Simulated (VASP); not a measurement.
# BN (P4_2/mnm) in VASP: single point with LDA

Aim: the single point of BN with LDA.

Program: VASP 6.6.1. These are calculated values, not measurements. Logs are shortened: lines on timing, memory, paths and dates and some standing lists are left out, and cuts for length are marked.

## 1. The cell of the first run

The structure is tetragonal, space group P4_2/mnm (No. 136). The conventional cell has a = 4.367 Å, b = 4.367 Å, c = 2.521 Å, α = 90.00°, β = 90.00°, γ = 90.00°. Within 2.0 Å of B (site symmetry m2m) lie 4 N at 1.52 to 1.58 Å. Within 2.0 Å of N (site symmetry m2m) lie 4 B at 1.52 to 1.58 Å.

## 2. Single point, LDA

The input, INCAR:

```
SYSTEM = BN
ALGO = Normal
EDIFF = 1E-6
ENCUT = 1330
GGA = CA
GGA_COMPAT = .False.
ISIF = 2
ISMEAR = 0
LASPH = .True.
LCHARG = .False.
LREAL = .False.
LWAVE = .False.
NBANDS = 26
NELM = 120
PREC = Accurate
SIGMA = 0.02
```

The input, KPOINTS:

```
k-points
0
Gamma
  6 6 10
  0 0 0
```

The input, POSCAR:

```
BN
1.0
    4.3667508250      0.0000000000      0.0000000000
    0.0000000000      4.3667508250      0.0000000000
    0.0000000000      0.0000000000      2.5207464853
B N
4 4
Direct
    0.1740566984      0.8259433016      0.5000000000
    0.3259433016      0.3259433016      0.0000000000
    0.6740566984      0.6740566984      0.0000000000
    0.8259433016      0.1740566984      0.5000000000
    0.8122907344      0.8122907344      0.5000000000
    0.3122907344      0.6877092656      0.0000000000
    0.6877092656      0.3122907344      0.0000000000
    0.1877092656      0.1877092656      0.5000000000
```

Potentials or basis: VASP PAW LDA potentials, release 64 (B_h, N_h).

On the command line:

```console
$ cat potpaw_LDA.64/B_h/POTCAR potpaw_LDA.64/N_h/POTCAR > POTCAR
$ mpirun -np 1 vasp_std > vasp.out
```

OUTCAR:

```text
SYSTEM = BN
   EDIFF = 1E-6
   ENCUT = 1330
   GGA = CA
   ISIF = 2
   ISMEAR = 0
   LASPH = .True.
   LREAL = .False.
   NELM = 120
   PREC = Accurate

 ion  position               nearest neighbor table
   1  0.174  0.826  0.500-
   2  0.326  0.326  0.000-
   3  0.674  0.674  0.000-
   4  0.826  0.174  0.500-
   5  0.812  0.812  0.500-
   6  0.312  0.688  0.000-
   7  0.688  0.312  0.000-
   8  0.188  0.188  0.500-

  LATTYP: Found a simple tetragonal cell.
 ALAT       =     4.3667508250
 C/A-ratio  =     0.5772590620

  Lattice vectors:

 A1 = (   4.3667508250,   0.0000000000,   0.0000000000)
 A2 = (   0.0000000000,   4.3667508250,   0.0000000000)
 A3 = (   0.0000000000,   0.0000000000,   2.5207464853)

Analysis of symmetry for initial positions (statically):
=====================================================================
 Subroutine PRICEL returns:
 Original cell was already a primitive cell.

 Routine SETGRP: Setting up the symmetry group for a
 simple tetragonal supercell.

 Subroutine GETGRP returns: Found 16 space group operations
 (whereof  8 operations were pure point group operations)
 out of a pool of 16 trial point group operations.

The static configuration has the point symmetry D_2h.
 The point group associated with its full space group is D_4h.

Analysis of symmetry for dynamics (positions and initial velocities):
=====================================================================
 Subroutine PRICEL returns:
 Original cell was already a primitive cell.

 Routine SETGRP: Setting up the symmetry group for a
 simple tetragonal supercell.

 Subroutine GETGRP returns: Found 16 space group operations
 (whereof  8 operations were pure point group operations)
 out of a pool of 16 trial point group operations.

The dynamic configuration has the point symmetry D_2h.
 The point group associated with its full space group is D_4h.

 Subroutine INISYM returns: Found 16 space group operations
 (whereof  8 operations are pure point group operations),
 and found     1 'primitive' translations

----------------------------------------------------------------------------------------
[... 100 lines left out ...]
   LNONCOLLINEAR =      F non collinear calculations
   LSORBIT =      F    spin-orbit coupling
   LASPH  =      T    aspherical Exc in radial PAW
   ENCUT  = 1330.0 eV  97.75 Ry    9.89 a.u.  12.98 12.98  7.50*2*pi/ulx,y,z
   NELM   =    120;   NELMIN=  2; NELMDL= -5     # of ELM steps
   EDIFF  = 0.1E-05   stopping-criterion for ELM
   LREAL  =      F    real-space projection
   EDIFFG = 0.1E-04   stopping-criterion for IOM
   NSW    =      0    number of steps for IOM
   IBRION =     -1    ionic relax: 0-MD 1-quasi-New 2-CG
   NFREE  =      0    steps in history (QN), initial steepest desc. (CG)
   ISIF   =      2    stress and relaxation
   ISYM   =      2    0-nonsym 1-usesym 2-fastsym
   POTIM  = 0.5000    time-step for ionic-motion
   TEBEG  =    0.0;   TEEND  =   0.0 temperature during run
   PSTRESS=    0.0 pullay stress
   NELECT =      32.0000    total number of electrons
   NUPDOWN=      -1.0000    fix difference up-down
   EMIN   =  10.00;   EMAX   =-10.00  energy-range for DOS
   EFERMI =   0.00;   METHOD = LEGACY
   ISMEAR =     0;   SIGMA  =   0.02  broadening in eV -4-tet -1-fermi 0-gaus
   EFERMI_NEDOS =   21; number of points for ismear=-14 and -15
   IALGO  =     38    algorithm
   IMIX   =      4    mixing-type and parameters
     AMIX     =   0.40;   BMIX     =  1.00
     AMIX_MAG =   1.60;   BMIX_MAG =  1.00
  volume/ion in A,a.u.               =       6.01        40.55
  Fermi-wavevector in a.u.,A,eV,Ry     =   1.429474  2.701314 27.802076  2.043395
  Thomas-Fermi vector in A             =   2.549423
   LORBIT       =      0    0 simple, 1 ext, 2 COOP (PROOUT), +10 PAW based schemes
   GGA     = CA    functional components
   LHFCALC =     F    Hartree Fock is set to
   AEXX    =    0.0000 exact exchange contribution
   IVDW    =     0    specifies the selected vdW correction
   LEPSILON=     F    determine dielectric tensor
   LRPA    =     F    only Hartree local field effects (RPA)
 non-spin polarized calculation
 Gauss-broadening in eV      SIGMA  =   0.02
  energy-cutoff  :     1330.00
  volume of cell :       48.07
 maximum number of plane-waves:      5356
 NGX is ok and might be reduce to    54

 number of electron      32.0000000 magnetization

 Free energy of the ion-electron system (eV)
  ---------------------------------------------------
  ext. energy  EPLUGINS =         0.00000000
  ---------------------------------------------------
  free energy    TOTEN  =       -76.72281383 eV

  energy without entropy =      -76.72281383  energy(sigma->0) =      -76.72281383

 E-fermi :   8.8341     XC(G=0): -13.0924

 val. band max:        8.6698379282   @ k =   0.0000   0.0000   0.0000
 cond. band min:      13.2345909071   @ k =   0.0000   0.0000   0.3000
 fundamental gap:      4.5647529789
 Fermi energy:         8.8341164442

 k-point     1 :       0.0000    0.0000    0.0000
  band No.  band energies     occupation
      1     -11.5805      2.00000
      2      -7.3522      2.00000
      3      -7.3522      2.00000
      4      -7.1905      2.00000
      5      -1.2032      2.00000
      6      -0.8965      2.00000
[... 685 lines left out ...]
     25      21.0960      0.00000
     26      21.0962      0.00000

 [... further k-points ...]
[... 5 lines left out ...]
  --------------------------------------------------------------------------------------
  -------------------------------------------------------------------------------------
  Total        0.2348856      0.2348856      0.2944557     -0.0000000      0.0000000      0.0000000
  in kB        7.8292636      7.8292636      9.8148686     -0.0000000      0.0000000      0.0000000
  external PRESSURE =       8.4911320 kB  Pullay stress =       0.0000000 kB

 VOLUME and BASIS-vectors are now :
 -----------------------------------------------------------------------------
  energy-cutoff  :     1330.00
  volume of cell :       48.07
      direct lattice vectors                 reciprocal lattice vectors
     4.366750825  0.000000000  0.000000000     0.229003220  0.000000000  0.000000000
     0.000000000  4.366750825  0.000000000     0.000000000  0.229003220  0.000000000
     0.000000000  0.000000000  2.520746485     0.000000000  0.000000000  0.396707882

 POSITION                                       TOTAL-FORCE (eV/Angst)
 -----------------------------------------------------------------------------------
      0.76006      3.60669      1.26037        -0.003708      0.003708     -0.000000
      1.42331      1.42331      0.00000         0.003708      0.003708     -0.000000
      2.94344      2.94344      0.00000        -0.003708     -0.003708      0.000000
      3.60669      0.76006      1.26037         0.003708     -0.003708      0.000000
      3.54707      3.54707      1.26037        -0.002838     -0.002838     -0.000000
      1.36370      3.00306      0.00000        -0.002838      0.002838      0.000000
      3.00306      1.36370      0.00000         0.002838     -0.002838     -0.000000
      0.81968      0.81968      1.26037         0.002838      0.002838      0.000000
 -----------------------------------------------------------------------------------
    total drift:                                0.000000     -0.000000     -0.000000

  FREE ENERGIE OF THE ION-ELECTRON SYSTEM (eV)
  ---------------------------------------------------
  free  energy   TOTEN  =       -76.7228138296 eV

  energy  without entropy=      -76.7228138296  energy(sigma->0) =      -76.72281383
```

OSZICAR:

```text
N       E                     dE             d eps       ncg     rms          rms(c)
DAV:   1     0.197083290773E+03    0.19708E+03   -0.29783E+04  3120   0.254E+03
DAV:   2    -0.635579273674E+02   -0.26064E+03   -0.23926E+03  4222   0.358E+02
DAV:   3    -0.813122765659E+02   -0.17754E+02   -0.17573E+02  4214   0.863E+01
DAV:   4    -0.816106783053E+02   -0.29840E+00   -0.29757E+00  4112   0.116E+01
DAV:   5    -0.816183582277E+02   -0.76799E-02   -0.76738E-02  4196   0.186E+00    0.127E+01
DAV:   6    -0.772481509895E+02    0.43702E+01   -0.96455E+00  3934   0.176E+01    0.466E+00
DAV:   7    -0.768492894836E+02    0.39886E+00   -0.91229E-01  4072   0.574E+00    0.247E+00
DAV:   8    -0.767279230445E+02    0.12137E+00   -0.22548E-01  3868   0.286E+00    0.450E-01
DAV:   9    -0.767228288914E+02    0.50942E-02   -0.15674E-02  4124   0.846E-01    0.144E-01
DAV:  10    -0.767228827154E+02   -0.53824E-04   -0.26576E-03  4012   0.295E-01    0.678E-02
DAV:  11    -0.767228128661E+02    0.69849E-04   -0.33705E-04  4026   0.116E-01    0.883E-03
DAV:  12    -0.767228141034E+02   -0.12373E-05   -0.16193E-05  4014   0.298E-02    0.389E-03
DAV:  13    -0.767228138296E+02    0.27382E-06   -0.14444E-06  2756   0.735E-03
   1 F= -.76722814E+02 E0= -.76722814E+02  d E =-.313294E-33
```

stdout:

```text
POSCAR found type information on POSCAR B N
 POSCAR found :  2 types and       8 ions
 scaLAPACK will be used
 LDA part: xc-table for (Slater(with rela. corr.)+CA(PZ))
 , standard interpolation
 POSCAR, INCAR and KPOINTS ok, starting setup
 FFT: planning ... GRIDC
 FFT: planning ... GRID_SOFT
 FFT: planning ... GRID
 WAVECAR not read
 entering main loop
```

Wall time 2.9 min (1 thread of Intel Xeon Platinum 8488C (Sapphire Rapids), shared host); peak memory 0.37 GiB.

What came out:

| Item | Value |
| --- | --- |
| Free energy | -76.7228 eV |
| Pressure | 0.8 GPa |
| Largest force | 0.005 eV/Å |
| Band gap on the k mesh | 4.56 eV (least direct gap 5.70 eV) |

Forces on the atoms (eV/Å):
```
B   -0.004  0.004  0.000
B    0.004  0.004  0.000
B   -0.004 -0.004  0.000
B    0.004 -0.004  0.000
N   -0.003 -0.003  0.000
N   -0.003  0.003  0.000
N    0.003 -0.003  0.000
N    0.003  0.003  0.000
```

Stress tensor (GPa, compression positive):
```
0.78 0.00 0.00
0.00 0.78 0.00
0.00 0.00 0.98
```

Levels at points of the mesh, in eV from the valence-band top:
```
           k point  band 14  band 15  band 16  band 17  band 18  band 19
(0.00, 0.00, 0.00)    -0.24     0.00     0.00     7.19     7.51     8.54
(0.50, 0.00, 0.00)    -1.47    -1.29    -1.29     7.98     7.98     8.55
(0.50, 0.50, 0.00)    -2.74    -2.56    -2.56     7.52     7.52     8.43
(0.00, 0.00, 0.50)    -4.35    -3.46    -3.46     6.36     6.36    10.35
(0.50, 0.00, 0.50)    -3.73    -2.27    -2.27     6.89     6.89     8.80
(0.50, 0.50, 0.50)    -3.09    -2.57    -2.57     6.25     6.25     7.18
```
